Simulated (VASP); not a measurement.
Set up this calculation in VASP 6.6.1, as the native input.

- Task: single point
- Functional: LDA
- Potentials or basis: VASP PAW LDA potentials, release 64 (Ge_d, O, S)
- Cutoff: 520 eV
- k mesh: 12 × 12 × 1
- Occupations: fermi-dirac, width 0.02 eV
- Spin: no spin polarisation
- Dipole correction: yes
- Further INCAR settings: ALGO = Normal; EDIFF = 1e-06; NBANDS = 20

The structure of GeSO lies in POSCAR:

```
GeSO
1.0
    3.1243736040      0.0000000000      0.0000000000
   -1.5621868020      2.7057869120      0.0000000000
    0.0000000000      0.0000000000     28.6526853976
Ge O S
1 1 1
Direct
    0.0000000000      0.0000000000      0.3201161410
    0.3333333333      0.6666666667      0.3517457037
    0.6666666667      0.3333333333      0.2704582074
```

These files were run (other wordings do the same):

INCAR

```
  ALGO = Normal
  DIPOL = 0.5 0.5 0.314
  EDIFF = 1E-6
  ENCUT = 520
  GGA = CA
  IDIPOL = 3
  ISIF = 2
  ISMEAR = -1
  LASPH = True
  LCHARG = False
  LDIPOL = True
  LREAL = False
  LWAVE = False
  NBANDS = 20
  NELM = 80
  PREC = Accurate
  SIGMA = 0.02
```

KPOINTS

```
k-points
0
Gamma
  12 12 1
```

Potentials or basis: VASP PAW LDA potentials, release 64 (Ge_d, O, S).

Launch:

```console
$ cat potpaw_LDA.64/Ge_d/POTCAR potpaw_LDA.64/O/POTCAR potpaw_LDA.64/S/POTCAR > POTCAR
$ mpirun -np 1 vasp_std > vasp.out
```

Results of the run:

The largest force is 0.058 eV/Å. The band gap on the k mesh is 0.46 eV.

Caveat: semilocal functionals underestimate gaps, and a narrow one can read as zero.

Run time: 3.2 min on 1 thread of Intel(R) Xeon(R) Platinum 8259CL CPU @ 2.50GHz (Skylake/Cascade Lake) (shared host), peak memory 0.31 GiB.
